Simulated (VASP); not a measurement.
Runs of VASP 6.6.1 on K. The structure is that of space group Im-3m (No. 229), or close to it. The cells are those of the table. 

```csv
spin,cell,smearing,gap on the mesh (eV),pressure (GPa),moment (μB)
"non-collinear, zero start, SOC","a = 4.535 Å, angles 109.5°, 1 atom",methfessel-paxton 0.1 eV,-,0.1,0.00
collinear,"a = 4.535 Å, angles 109.5°, 1 atom",gaussian 0.1 eV,none,0.1,0.18
off,"a = 4.535 Å, angles 109.5°, 1 atom",fermi-dirac 0.272114 eV,none,0.2,-
off,"a = 5.191 Å, angles 109.5°, 1 atom",fermi-dirac 0.023 eV,none,(a),-
```

Alike in all rows: task single point; level PBE; potentials or basis VASP PAW PBE potentials, release 64 (K_sv); k mesh 6 × 6 × 6.

Question: Estimate the missing entries.

Answer: (a) -0.7.

Caveats: a moment this small can come from the mesh or the smearing (at least some runs); so wide a smearing shifts energies and pressures (at least some runs).

A gap of «none» marks levels without a gap at the run's occupations.

Wall times: PBE single point (3 runs), 6.6 to 46 s each; PBE single point with spin-orbit coupling, 31 s. They ran on one MPI rank of AMD EPYC 9R45 (Zen 5). This isn't a like-for-like benchmark. The hosts were shared with other jobs, which can slow a run.
